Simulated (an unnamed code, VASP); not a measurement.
Two plane-wave programs on P

```
P
1.0
     6.08789    0.00000    0.00000
     0.00000    6.08789    0.00000
     0.00000    0.00000    4.41067
P
2
Direct
  0.75000 0.25000 0.00000
  0.25000 0.75000 0.00000
```

Alike in both runs: task single point; functional PBE; k mesh 3 × 3 × 4; no spin polarisation.

```csv
,VASP,unnamed code
version,VASP 6.6.1,unnamed code
potentials or method,"VASP PAW PBE potentials, release 64 (P)",PAW plane waves
plane-wave cutoff (eV),500,420
occupations,"fermi-dirac, width 0.1 eV",fermi-dirac
valence electrons in the cell,10,10
```

|  | VASP | unnamed code | unnamed code less VASP |
| --- | --- | --- | --- |
| gap on the k mesh at the Fermi level (eV) | none | none | - |
| pressure (GPa) | -3.2 | -3.2 | +0.01 |
| traceless stress, the component that is largest in VASP (GPa) | 0.69 | 0.69 | 0.000 |

A gap of «none» marks a metal or a gap that the smearing closes. The unnamed code's warnings: xc potential rough in thin density.

How long it took:

- unnamed code: 1.4 s of wall time on 1 thread of an Intel Xeon 6975P-C (Granite Rapids), started by `dft run input.yaml --threads 1 --pin off --max-ram 2560MiB --backend cpu --events-out ev --progress --plain --runs-dir out`.

Each time is that of a single run on a shared host, so it is rough. A time includes anything else that the run computed. The unnamed code was a development build. These times show the scale of the cost.
